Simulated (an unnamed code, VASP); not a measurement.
**HgTe in VASP and in the unnamed code**

The input POSCAR:

```
HgTe
1.0
    4.6554375016      0.0000000000      0.0000000000
   -2.3277187508      4.0317271421      0.0000000000
    0.0000000000      0.0000000000     10.4231886400
Hg Te
3 3
Direct
    0.3161415300      0.3161415300      0.0000000000
    0.0000000000      0.6838584700      0.6666666700
    0.6838584700      0.0000000000      0.3333333300
    0.4855709500      0.4855709500      0.5000000000
    0.0000000000      0.5144290500      0.1666666700
    0.5144290500      0.0000000000      0.8333333300
```

File INCAR.step1:

```
PREC     = Accurate       # precision mode
ENCUT    = 600            # plane-wave cutoff, eV
ISMEAR   = 0              # smearing method
SIGMA    = 0.02           # smearing width, eV
LREAL    = F              # projectors in reciprocal space
LASPH    = T              # aspherical terms in the spheres
NELM     = 100            # most SCF steps
GGA      = PE             # functional
ALGO     = Normal         # electronic algorithm
EDIFF    = 1E-4           # SCF threshold, eV
LWAVE    = T              # write WAVECAR
LCHARG   = F              # write CHGCAR
LUSENCCL = F
```

The input INCAR.step2:

```
PREC     = Accurate       # precision mode
ENCUT    = 600            # plane-wave cutoff, eV
EDIFF    = 1E-6           # SCF threshold, eV
ISMEAR   = 0              # smearing method
SIGMA    = 0.02           # smearing width, eV
LREAL    = F              # projectors in reciprocal space
LASPH    = T              # aspherical terms in the spheres
NELM     = 100            # most SCF steps
ALGO     = Normal         # electronic algorithm
ISIF     = 3              # what is computed and relaxed
LWAVE    = F              # write WAVECAR
LCHARG   = F              # write CHGCAR
METAGGA  = R2SCAN         # meta-GGA
LMIXTAU  = T            
IBRION   = 2              # ionic algorithm
NSW      = 100            # ionic steps
EDIFFG   = -0.005         # ionic threshold
ISTART   = 1            
LUSENCCL = F
```

The input KPOINTS:

```
Automatic mesh
0
Gamma
  6 6 4
```

Input for the unnamed code:

```yaml
crystal:
  lattice:
    - [4.6554375016, 0.0, 0.0]
    - [-2.3277187508, 4.0317271421, 0.0]
    - [0.0, 0.0, 10.42318864]
  atoms:
    - { symbol: Hg, position: [0.31614153, 0.31614153, 0.0] }
    - { symbol: Hg, position: [0.0, 0.68385847, 0.66666667] }
    - { symbol: Hg, position: [0.68385847, 0.0, 0.33333333] }
    - { symbol: Te, position: [0.48557095, 0.48557095, 0.5] }
    - { symbol: Te, position: [0.0, 0.51442905, 0.16666667] }
    - { symbol: Te, position: [0.51442905, 0.0, 0.83333333] }
basis:
  ecutwfc: 500
kpoints:
  mp_grid: { grid: [6, 6, 4] }
hamiltonian:
  xc: r2scan
scf:
  occupations: { method: gaussian, width: 0.02 }
output:
  forces: true
  stress: true
  eigenvalues: true
relax:
  adjacent_minimum: "off"
  f_tol: 0.005
  max_steps: 80
  cell: { stress_tol: 0.05 }
```

Alike in both runs: task relaxation of cell and atoms; functional r2SCAN; k mesh 6 × 6 × 4; occupations gaussian, width 0.02 eV; no spin polarisation.

|  | VASP | unnamed code |
| --- | --- | --- |
| version | VASP 6.6.1 | unnamed code |
| potentials or method | VASP PAW PBE potentials, release 64 (Hg, Te), cutoff 600 eV | scalar-relativistic, plane waves, PAW |
| valence electrons in the cell | 54 | 108 |

The unnamed code gave:

```
gap on the k mesh at the Fermi level, each at its own relaxed structure (eV)  : 0.96
relaxed volume (Å³/atom)                                                      : 32.76
relaxed length of the cell vector where the two differ most in proportion (Å) : 4.675
```

Q: Which values does VASP return?

A: gap on the k mesh at the Fermi level, each at its own relaxed structure (eV): 0.86; relaxed volume (Å³/atom): 32.63; relaxed length of the cell vector where the two differ most in proportion (Å): 4.667.

VASP's potentials were made for PBE, not for r2SCAN. VASP's potentials hold 54 valence electrons a cell and the unnamed code's 108, so a difference there can come from the potentials and not from the codes.

Spin-orbit coupling is off throughout.

How long it took:

- unnamed code: 7.8 min of wall time on 1 thread of an Arm Neoverse V1, started by `dft run input.yaml --threads 1 --pin off --max-ram 2560MiB --backend cpu --events-out ev --progress --plain --runs-dir out`.

Each run was timed once on a shared host, so it is rough. The unnamed code's time covers its whole relaxation, of 7 steps. The unnamed code was a development build.
